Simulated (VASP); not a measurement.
## Zn24O25 (a cell with a defect): single point with PBE

System: Zn24O25 (a cell with a defect).

```
CELL_PARAMETERS angstrom
-3.27939 5.68007 5.29323
-3.27939 -5.68007 5.29323
6.55878 0.00000 5.29323
ATOMIC_POSITIONS crystal
Zn 0.33309 0.66955 0.49098
Zn 0.66955 0.49098 0.33309
Zn 0.99868 0.83713 0.65838
Zn 0.16895 0.52256 0.82460
Zn 0.52256 0.82460 0.16895
Zn 0.16546 0.00481 0.32253
Zn 0.49098 0.33309 0.66955
Zn 0.83713 0.65838 0.99868
Zn 0.82460 0.16895 0.52256
Zn 0.32253 0.16546 0.00481
Zn 0.65838 0.99868 0.83713
Zn 0.00481 0.32253 0.16546
Zn 0.32845 0.50314 0.16306
Zn 0.65903 0.33445 0.99951
Zn 0.99951 0.65903 0.33445
Zn 0.16306 0.32845 0.50314
Zn 0.49757 0.67131 0.83013
Zn 0.16554 0.84952 0.00462
Zn 0.50314 0.16306 0.32845
Zn 0.83013 0.49757 0.67131
Zn 0.84952 0.00462 0.16554
Zn 0.33445 0.99951 0.65903
Zn 0.67131 0.83013 0.49757
Zn 0.00462 0.16554 0.84952
O 0.46188 0.79222 0.61928
O 0.79222 0.61928 0.46188
O 0.13055 0.95602 0.77580
O 0.29102 0.64301 0.96082
O 0.64301 0.96082 0.29102
O 0.29601 0.12777 0.45464
O 0.61928 0.46188 0.79222
O 0.95602 0.77580 0.13055
O 0.96082 0.29102 0.64301
O 0.45464 0.29601 0.12777
O 0.77580 0.13055 0.95602
O 0.12777 0.45464 0.29601
O 0.46547 0.62088 0.29060
O 0.79438 0.45121 0.12581
O 0.12581 0.79438 0.45121
O 0.29060 0.46547 0.62088
O 0.63162 0.78616 0.95602
O 0.32582 0.95401 0.13783
O 0.62088 0.29060 0.46547
O 0.95602 0.63162 0.78616
O 0.95401 0.13783 0.32582
O 0.45121 0.12581 0.79438
O 0.78616 0.95602 0.63162
O 0.13783 0.32582 0.95401
O 0.06003 0.06003 0.06003
```

This cell differs from its parent crystal: with an interstitial atom, then relaxed in part.

```yaml
Program: VASP 6.6.1
Task: single point
Functional: PBE
Potentials_or_basis: VASP PAW PBE potentials, release 64 (Zn, O)
Cutoff: 520 eV
k_mesh: 2 × 2 × 2, shifted
Occupations: gaussian, width 0.01 eV
Spin: collinear spin
Dipole_correction: no
Charge: -1
Further_INCAR_settings: LREAL = Auto; ALGO = Normal; EDIFF = 1e-06; NBANDS = 253; NELECT = 439.0
```

| Property | Result |
| --- | --- |
| Largest force | 0.093 eV/Å |
| Net moment | 1.00 μB per cell |
| Site moments | Zn +0.00, +0.01, +0.03 (each value once); O +0.00, +0.04, +0.02, +0.07, +0.31 (each value once) μB |
| Valence electrons inside the program's atomic spheres | Zn 10.81, 10.84, 10.86, 10.76, 10.79, 10.85, 10.82 (each value once); O 5.00, 4.99, 4.98 (each value once) |

Forces on the atoms (eV/Å):
```
Zn  -0.001 -0.002  0.001
Zn  -0.002  0.002  0.001
Zn  -0.004  0.001 -0.014
Zn  -0.027 -0.010  0.009
Zn   0.004  0.028  0.009
Zn  -0.005 -0.003 -0.003
Zn   0.002  0.000  0.001
Zn   0.003  0.003 -0.014
Zn   0.022 -0.018  0.009
Zn   0.005 -0.003 -0.003
Zn   0.001 -0.004 -0.014
Zn   0.000  0.006 -0.003
Zn  -0.003 -0.005  0.002
Zn  -0.003 -0.016  0.008
Zn   0.015  0.006  0.008
Zn   0.006  0.000  0.002
Zn  -0.003 -0.002 -0.005
Zn   0.002  0.036 -0.011
Zn  -0.003  0.005  0.002
Zn   0.003 -0.002 -0.005
Zn   0.030 -0.020 -0.011
Zn  -0.013  0.010  0.008
Zn   0.000  0.004 -0.005
Zn  -0.032 -0.016 -0.011
O    0.002  0.003  0.000
O    0.001 -0.003  0.000
O    0.030 -0.018  0.014
O    0.005 -0.003  0.006
O   -0.005 -0.003  0.006
O   -0.003  0.005 -0.011
O   -0.003  0.000  0.000
O   -0.031 -0.017  0.014
O    0.000  0.006  0.006
O   -0.003 -0.005 -0.011
O    0.000  0.035  0.014
O    0.006  0.000 -0.011
O   -0.003  0.000 -0.006
O   -0.009  0.006  0.006
O   -0.001 -0.011  0.006
O    0.002 -0.002 -0.006
O   -0.002  0.007 -0.001
O    0.002 -0.016 -0.026
O    0.001  0.003 -0.006
O   -0.005 -0.005 -0.001
O   -0.015  0.006 -0.026
O    0.010  0.005  0.006
O    0.007 -0.002 -0.001
O    0.013  0.010 -0.026
O    0.000  0.000  0.093
```

Levels at points of the mesh, in eV from the Fermi level:
Spin up:
| k point | band 216 | band 217 | band 218 | band 219 | band 220 | band 221 | band 222 | band 223 | band 224 | band 225 |
| --- | --- | --- | --- | --- | --- | --- | --- | --- | --- | --- |
| (0.25, 0.25, 0.25) | -0.53 | -0.52 | -0.38 | -0.29 | -0.26 | 1.61 | 3.49 | 3.50 | 3.58 | 4.31 |
Spin down:
| k point | band 215 | band 216 | band 217 | band 218 | band 219 | band 220 | band 221 | band 222 | band 223 | band 224 |
| --- | --- | --- | --- | --- | --- | --- | --- | --- | --- | --- |
| (0.25, 0.25, 0.25) | -0.91 | -0.49 | -0.49 | -0.15 | -0.07 | 0.06 | 1.63 | 3.50 | 3.52 | 3.60 |

It took 4.1 min on 1 × NVIDIA H100 80GB with 1 thread of AMD EPYC 7R13 Processor (Zen 3), on a shared host, peak memory 1.8 GiB.

Caveat: the cell carries a net charge on a neutralising background, which shifts energy and pressure; the cell differs from its parent crystal (with an interstitial atom, then relaxed in part); the cell is charged against a uniform background, so pressure and absolute levels hang on convention.
